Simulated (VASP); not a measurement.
# Cs4Sn2I11 (a cell with a defect) in VASP: single point with LDA

Aim: the single point of Cs4Sn2I11 (a cell with a defect) with LDA.

Program: VASP 6.6.1. These are calculated values, not measurements. Logs are shortened: lines on timing, memory, paths and dates and some standing lists are left out, and cuts for length are marked.

## Step 1: The cell of the first run

The cell holds a defect, 17 atoms: a = 7.978 Å, b = 7.978 Å, c = 11.283 Å, α = 90.00°, β = 90.00°, γ = 90.00°.

## Step 2: Single point, LDA (atoms taken out, then relaxed in part)

The input, INCAR:

```
SYSTEM = Cs4Sn2I11
PREC = Accurate ; ENCUT = 400
EDIFF = 1E-6 ; ISMEAR = 0
SIGMA = 0.1 ; LREAL = .FALSE.
LASPH = .TRUE. ; NELM = 120
ALGO = Normal ; ISIF = 2
LWAVE = .FALSE. ; LCHARG = .FALSE.
GGA = CA ; NBANDS = 84
GGA_COMPAT = .FALSE.
```

The input, KPOINTS:

```
regular mesh
0
G
  3 3 3
  0 0 0
```

The input, POSCAR:

```
Cs4Sn2I11
1.0
    0.0000000000     -5.6412849219      5.6412849219
    0.0000000000      5.6412849219      5.6412849219
  -11.2825698438      0.0000000000      0.0000000000
Cs Sn I
4 2 11
Direct
    0.0000000000      0.5000000000      0.7502937588
    0.5000000000      0.0000000000      0.2552521149
    0.0000000000      0.5000000000      0.2552521149
    0.5000000000      0.0000000000      0.7502937588
    0.0000000000      0.0000000000     -0.0240167637
    0.5000000000      0.5000000000      0.4962496376
    0.5000000000      0.5000000000      0.7524030314
    0.7556495276      0.2443504724      0.4957371114
    0.2522950461      0.7477049539      0.0135689802
    0.2443504724      0.7556495276      0.4957371114
    0.7477049539      0.2522950461      0.0135689802
    1.0000000000      1.0000000000      0.7315492296
    0.5000000000      0.5000000000      0.2430833206
    0.2443504724      0.2443504724      0.4957371114
    0.7477049539      0.7477049539      0.0135689802
    0.7556495276      0.7556495276      0.4957371114
    0.2522950461      0.2522950461      0.0135689802
```

Potentials or basis: VASP PAW LDA potentials, release 64 (Cs_sv, Sn_d, I).

Run with:

```bash
cat potpaw_LDA.64/Cs_sv/POTCAR potpaw_LDA.64/Sn_d/POTCAR potpaw_LDA.64/I/POTCAR > POTCAR
mpirun -np 1 vasp_std > vasp.out
```

OUTCAR:

```text
SYSTEM = Cs4Sn2I11
   PREC = Accurate
   ENCUT = 400
   EDIFF = 1E-6
   ISMEAR = 0
   LREAL = .FALSE.
   LASPH = .TRUE.
   NELM = 120
   ISIF = 2
   GGA = CA

 ion  position               nearest neighbor table
   1  0.000  0.500  0.750-
   2  0.500  0.000  0.255-
   3  0.000  0.500  0.255-
   4  0.500  0.000  0.750-
   5  0.000  0.000  0.976-  12 2.76  11 2.88   9 2.88  15 2.88  17 2.88
   6  0.500  0.500  0.496-  13 2.86  10 2.88   8 2.88  14 2.88  16 2.88   7 2.89
   7  0.500  0.500  0.752-   6 2.89
   8  0.756  0.244  0.496-   6 2.88
   9  0.252  0.748  0.014-   5 2.88
  10  0.244  0.756  0.496-   6 2.88
  11  0.748  0.252  0.014-   5 2.88
  12  0.000  0.000  0.732-   5 2.76
  13  0.500  0.500  0.243-   6 2.86
  14  0.244  0.244  0.496-   6 2.88
  15  0.748  0.748  0.014-   5 2.88
  16  0.756  0.756  0.496-   6 2.88
  17  0.252  0.252  0.014-   5 2.88

  LATTYP: Found a simple tetragonal cell.
 ALAT       =     7.9779816458
 C/A-ratio  =     1.4142135624

  Lattice vectors:

 A1 = (   0.0000000000,  -5.6412849219,   5.6412849219)
 A2 = (   0.0000000000,   5.6412849219,   5.6412849219)
 A3 = ( -11.2825698438,   0.0000000000,   0.0000000000)

Analysis of symmetry for initial positions (statically):
=====================================================================
 Subroutine PRICEL returns:
 Original cell was already a primitive cell.

 Routine SETGRP: Setting up the symmetry group for a
 simple tetragonal supercell.

 Subroutine GETGRP returns: Found  8 space group operations
 (whereof  8 operations were pure point group operations)
 out of a pool of 16 trial point group operations.

The static configuration has the point symmetry C_4v.

Analysis of symmetry for dynamics (positions and initial velocities):
=====================================================================
 Subroutine PRICEL returns:
 Original cell was already a primitive cell.

 Routine SETGRP: Setting up the symmetry group for a
 simple tetragonal supercell.

 Subroutine GETGRP returns: Found  8 space group operations
 (whereof  8 operations were pure point group operations)
 out of a pool of 16 trial point group operations.

The dynamic configuration has the point symmetry C_4v.

 Subroutine INISYM returns: Found  8 space group operations
 (whereof  8 operations are pure point group operations),
 and found     1 'primitive' translations

----------------------------------------------------------------------------------------

                                     Primitive cell

  volume of cell :     718.1152

  direct lattice vectors                    reciprocal lattice vectors
     0.000000000 -5.641284922  5.641284922     0.000000000 -0.088632290  0.088632290
     0.000000000  5.641284922  5.641284922     0.000000000  0.088632290  0.088632290
   -11.282569844  0.000000000  0.000000000    -0.088632290  0.000000000  0.000000000

  length of vectors
     7.977981646  7.977981646 11.282569844     0.125344986  0.125344986  0.088632290

  position of ions in fractional coordinates (direct lattice)
     0.000000000  0.500000000  0.750293759
     0.500000000  0.000000000  0.255252115
     0.000000000  0.500000000  0.255252115
     0.500000000  0.000000000  0.750293759
     0.000000000  0.000000000  0.975983236
     0.500000000  0.500000000  0.496249638
[... 9 lines left out ...]
     0.755649528  0.755649528  0.495737111
     0.252295046  0.252295046  0.013568980

  ion indices of the primitive-cell ions
   primitive index   ion index
                 1           1
                 2           2
                 3           3
                 4           4
                 5           5
                 6           6
[... 9 lines left out ...]
                16          16
                17          17

----------------------------------------------------------------------------------------

 KPOINTS: regular mesh

Automatic generation of k-mesh.
 Grid dimensions read from file:
 generate k-points for:    3    3    3

 Generating k-lattice:

  Cartesian coordinates                     Fractional coordinates (reciprocal lattice)
     0.000000000 -0.029544097  0.029544097     0.333333333  0.000000000  0.000000000
     0.000000000  0.029544097  0.029544097     0.000000000  0.333333333  0.000000000
    -0.029544097  0.000000000  0.000000000     0.000000000  0.000000000  0.333333333

  Length of vectors
     0.041781662  0.041781662  0.029544097

  Shift w.r.t. Gamma in fractional coordinates (k-lattice)
     0.000000000  0.000000000  0.000000000

 Subroutine IBZKPT returns following result:
 ===========================================

 Found      6 irreducible k-points:

 Following reciprocal coordinates:
            Coordinates               Weight
  0.000000  0.000000  0.000000      1.000000
  0.333333  0.000000  0.000000      4.000000
  0.333333  0.333333  0.000000      4.000000
  0.000000  0.000000  0.333333      2.000000
  0.333333  0.000000  0.333333      8.000000
  0.333333  0.333333  0.333333      8.000000
   k-points           NKPTS =      6   k-points in BZ     NKDIM =      6   number of bands    NBANDS=     84
   number of dos      NEDOS =    301   number of ions     NIONS =     17
   total plane-waves  NPLWV = 233280
   dimension x,y,z NGX =    54 NGY =   54 NGZ =   80
   dimension x,y,z NGXF=   108 NGYF=  108 NGZF=  160
   ions per type =               4   2  11
   NGX,Y,Z   is equivalent  to a cutoff of  11.25, 11.25, 11.79 a.u.
   NGXF,Y,Z  is equivalent  to a cutoff of  22.51, 22.51, 23.58 a.u.
 SYSTEM =  Cs4Sn2I11
   PREC   = accura    normal or accurate (medium, high low for compatibility)
   ISTART =      0    job   : 0-new  1-cont  2-samecut
   ICHARG =      2    charge: 1-file 2-atom 10-const
   ISPIN  =      1    spin polarized calculation?
   LNONCOLLINEAR =      F non collinear calculations
   LSORBIT =      F    spin-orbit coupling
   LASPH  =      T    aspherical Exc in radial PAW
   ENCUT  =  400.0 eV  29.40 Ry    5.42 a.u.  13.01 13.01 18.40*2*pi/ulx,y,z
   NELM   =    120;   NELMIN=  2; NELMDL= -5     # of ELM steps
   EDIFF  = 0.1E-05   stopping-criterion for ELM
   LREAL  =      F    real-space projection
   EDIFFG = 0.1E-04   stopping-criterion for IOM
   NSW    =      0    number of steps for IOM
   IBRION =     -1    ionic relax: 0-MD 1-quasi-New 2-CG
   NFREE  =      0    steps in history (QN), initial steepest desc. (CG)
   ISIF   =      2    stress and relaxation
   ISYM   =      2    0-nonsym 1-usesym 2-fastsym
   POTIM  = 0.5000    time-step for ionic-motion
   TEBEG  =    0.0;   TEEND  =   0.0 temperature during run
   PSTRESS=    0.0 pullay stress
   NELECT =     141.0000    total number of electrons
   NUPDOWN=      -1.0000    fix difference up-down
   EMIN   =  10.00;   EMAX   =-10.00  energy-range for DOS
   EFERMI =   0.00;   METHOD = LEGACY
   ISMEAR =     0;   SIGMA  =   0.10  broadening in eV -4-tet -1-fermi 0-gaus
   EFERMI_NEDOS =   21; number of points for ismear=-14 and -15
   IALGO  =     38    algorithm
   IMIX   =      4    mixing-type and parameters
     AMIX     =   0.40;   BMIX     =  1.00
     AMIX_MAG =   1.60;   BMIX_MAG =  1.00
  volume/ion in A,a.u.               =      42.24       285.06
  Fermi-wavevector in a.u.,A,eV,Ry     =   0.951517  1.798106 12.318503  0.905384
  Thomas-Fermi vector in A             =   2.079994
   LORBIT       =      0    0 simple, 1 ext, 2 COOP (PROOUT), +10 PAW based schemes
   GGA     = CA    functional components
   LHFCALC =     F    Hartree Fock is set to
   AEXX    =    0.0000 exact exchange contribution
   IVDW    =     0    specifies the selected vdW correction
   LEPSILON=     F    determine dielectric tensor
   LRPA    =     F    only Hartree local field effects (RPA)
 non-spin polarized calculation
 Gauss-broadening in eV      SIGMA  =   0.10
  energy-cutoff  :      400.00
  volume of cell :      718.12
 maximum number of plane-waves:     13085
 NGX is ok and might be reduce to    54

 number of electron     140.9999945 magnetization

 Free energy of the ion-electron system (eV)
  ---------------------------------------------------
  ext. energy  EPLUGINS =         0.00000000
  ---------------------------------------------------
  free energy    TOTEN  =       -51.22432431 eV

  energy without entropy =      -51.21194137  energy(sigma->0) =      -51.21813284

 E-fermi :   2.7910     XC(G=0):  -8.4028

 val. band max:        2.7260057649   @ k =   0.3333   0.0000   0.3333
 cond. band min:       2.9525802227   @ k =   0.0000   0.0000   0.3333
 fundamental gap:      0.2265744578
 Fermi energy:         2.7909537249

 k-point     1 :       0.0000    0.0000    0.0000
  band No.  band energies     occupation
      1     -18.9861      2.00000
      2     -18.9778      2.00000
      3     -18.9773      2.00000
      4     -18.9331      2.00000
      5     -18.9228      2.00000
      6     -18.9217      2.00000
[... 74 lines left out ...]
     81       6.4375      0.00000
     82       6.5756      0.00000

 k-point     2 :       0.3333    0.0000    0.0000
  band No.  band energies     occupation
      1     -18.9861      2.00000
      2     -18.9778      2.00000
      3     -18.9773      2.00000
      4     -18.9331      2.00000
      5     -18.9228      2.00000
      6     -18.9217      2.00000
[... 74 lines left out ...]
     81       7.0543      0.00000
     82       7.1312      0.00000

 k-point     3 :       0.3333    0.3333    0.0000
  band No.  band energies     occupation
      1     -18.9861      2.00000
      2     -18.9778      2.00000
      3     -18.9773      2.00000
      4     -18.9331      2.00000
      5     -18.9228      2.00000
      6     -18.9217      2.00000
[... 74 lines left out ...]
     81       7.3348      0.00000
     82       7.4612      0.00000

 k-point     4 :       0.0000    0.0000    0.3333
  band No.  band energies     occupation
      1     -18.9861      2.00000
      2     -18.9778      2.00000
      3     -18.9773      2.00000
      4     -18.9331      2.00000
      5     -18.9228      2.00000
      6     -18.9217      2.00000
[... 74 lines left out ...]
     81       6.6504      0.00000
     82       6.8383      0.00000

 k-point     5 :       0.3333    0.0000    0.3333
  band No.  band energies     occupation
      1     -18.9861      2.00000
      2     -18.9778      2.00000
      3     -18.9773      2.00000
      4     -18.9331      2.00000
      5     -18.9228      2.00000
      6     -18.9217      2.00000
[... 74 lines left out ...]
     81       7.0107      0.00000
     82       7.0108      0.00000

 k-point     6 :       0.3333    0.3333    0.3333
  band No.  band energies     occupation
      1     -18.9861      2.00000
      2     -18.9778      2.00000
      3     -18.9773      2.00000
      4     -18.9331      2.00000
      5     -18.9228      2.00000
      6     -18.9217      2.00000
[... 74 lines left out ...]
     81       7.2610      0.00000
     82       7.4687      0.00000
 [bands above 82 left out]

------------------------ aborting loop because EDIFF is reached ----------------------------------------

  FORCE on cell =-STRESS in cart. coord.  units (eV):
  Direction    XX          YY          ZZ          XY          YZ          ZX
  --------------------------------------------------------------------------------------
  -------------------------------------------------------------------------------------
  Total       -1.4696625      0.4007193      0.4007193      0.0000000      0.0000000      0.0000000
  in kB       -3.2789448      0.8940396      0.8940396      0.0000000      0.0000000      0.0000000
  external PRESSURE =      -0.4969552 kB  Pullay stress =       0.0000000 kB

 VOLUME and BASIS-vectors are now :
 -----------------------------------------------------------------------------
  energy-cutoff  :      400.00
  volume of cell :      718.12
      direct lattice vectors                 reciprocal lattice vectors
     0.000000000 -5.641284922  5.641284922     0.000000000 -0.088632290  0.088632290
     0.000000000  5.641284922  5.641284922     0.000000000  0.088632290  0.088632290
   -11.282569844  0.000000000  0.000000000    -0.088632290  0.000000000  0.000000000

 POSITION                                       TOTAL-FORCE (eV/Angst)
 -----------------------------------------------------------------------------------
     -8.46524      2.82064      2.82064         0.001746     -0.000000     -0.000000
     -2.87990     -2.82064      2.82064        -0.001415     -0.000000     -0.000000
     -2.87990      2.82064      2.82064        -0.001415     -0.000000     -0.000000
     -8.46524     -2.82064      2.82064         0.001746     -0.000000     -0.000000
    -11.01160      0.00000      0.00000        -0.014155     -0.000000     -0.000000
     -5.59897      0.00000      5.64128         0.000775     -0.000000     -0.000000
[... 9 lines left out ...]
     -5.59319      0.00000      8.52567        -0.001665     -0.000000      0.008772
     -0.15309      0.00000      2.84654         0.002707     -0.000000      0.001250
 -----------------------------------------------------------------------------------
    total drift:                                0.002496      0.000000      0.000000

  FREE ENERGIE OF THE ION-ELECTRON SYSTEM (eV)
  ---------------------------------------------------
  free  energy   TOTEN  =       -51.2243243071 eV

  energy  without entropy=      -51.2119413702  energy(sigma->0) =      -51.21813284
```

It took 6.7 min on 1 thread of Intel Xeon Platinum 8259CL at 2.50GHz (Skylake/Cascade Lake), shared host; peak memory 0.5 GiB.

What came out:

```
Free energy            : -51.2243 eV
Pressure               : 0.0 GPa
Largest force          : 0.014 eV/Å
Band gap on the k mesh : zero (an odd number of electrons rules out a gap without spin polarisation)
```

Forces on the atoms (eV/Å):
```
Cs   0.002  0.000  0.000
Cs  -0.001  0.000  0.000
Cs  -0.001  0.000  0.000
Cs   0.002  0.000  0.000
Sn  -0.014  0.000  0.000
Sn   0.001  0.000  0.000
I   -0.003  0.000  0.000
I   -0.002 -0.009  0.000
I    0.003 -0.001  0.000
I   -0.002  0.009  0.000
I    0.003  0.001  0.000
I    0.011  0.000  0.000
I    0.001  0.000  0.000
I   -0.002  0.000 -0.009
I    0.003  0.000 -0.001
I   -0.002  0.000  0.009
I    0.003  0.000  0.001
```

Stress tensor (GPa, compression positive):
```
-0.33  0.00  0.00
 0.00  0.09  0.00
 0.00  0.00  0.09
```

Levels at points of the mesh, in eV from the Fermi level:
```csv
k point,band 67,band 68,band 69,band 70,band 71,band 72,band 73,band 74,band 75,band 76
"(0.00, 0.00, 0.00)",-0.98,-0.82,-0.82,-0.62,-0.54,0.47,2.16,3.06,3.06,3.13
```

Caveat: the cell differs from its parent crystal (atoms taken out, then relaxed in part); spin-orbit coupling is left out, which moves the levels of the heavy elements; an odd number of electrons without spin polarisation forces a metal; a magnetic or distorted state may lie lower.

The gap in the log of VASP goes by the Fermi energy; the results here count the filled bands.